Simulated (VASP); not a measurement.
A run of VASP 6.6.1 is set up as follows.

The input POSCAR:

```
Au
1.0
    2.8999984104      0.0000000000      0.0000000000
   -1.4499992052      2.5114722944      0.0000000000
    0.0000000000      0.0000000000      4.8800000000
Au
2
Direct
    0.2564122517      0.6103565268      0.7090163934
    0.6666666667      0.3333333333      0.2500000000
```

Contents of INCAR.step1:

```
PREC = Accurate
ENCUT = 550
ISMEAR = 0
SIGMA = 0.15
LREAL = False
LASPH = True
NELM = 120
NBANDS = 18
GGA = PE
ALGO = Normal
EDIFF = 1E-5
LWAVE = True
LCHARG = False
GGA_COMPAT = False
KPAR = 4
```

File INCAR.step2:

```
PREC = Accurate
ENCUT = 550
EDIFF = 1E-6
ISMEAR = 0
SIGMA = 0.15
LREAL = False
LASPH = True
NELM = 120
ALGO = Normal
ISIF = 2
LWAVE = False
LCHARG = True
METAGGA = R2SCAN
LMIXTAU = True
LVHAR = True
NBANDS = 18
ISTART = 1
GGA_COMPAT = False
KPAR = 4
```

KPOINTS

```
Automatic mesh
0
Gamma
  18 18 10
```

Potentials or basis: VASP PAW PBE potentials, release 64 (Au).

The run is started by

```sh
$ cat potpaw_PBE.64/Au/POTCAR > POTCAR
$ cp INCAR.step1 INCAR
$ mpirun -np 4 vasp_std > vasp.out
$ cp INCAR.step2 INCAR
$ mpirun -np 4 vasp_std > vasp.out
```

(1) What does it give for the pressure?

(2) Predict the largest force.

(3) What does it give for the band gap on the k mesh?

Answers

(1) 2.6 GPa.

(2) 1.464 eV/Å.

(3) zero (bands 11 and 12 overlap by 6.51 eV).

Caveat: the cell differs from its parent crystal (atom 1 (Au) moved by (-0.200, -0.200) A along [1 1 0] and z); the PAW data sets were made with another functional, which shifts forces and pressure a little; spin-orbit coupling is left out, which moves the levels of the heavy elements.

Time and hardware: the r2SCAN single point behind this (2 atoms in its input) took 6.8 min of wall time on 4 MPI ranks of Intel Xeon 6975P-C (Granite Rapids). The host was shared with other jobs.
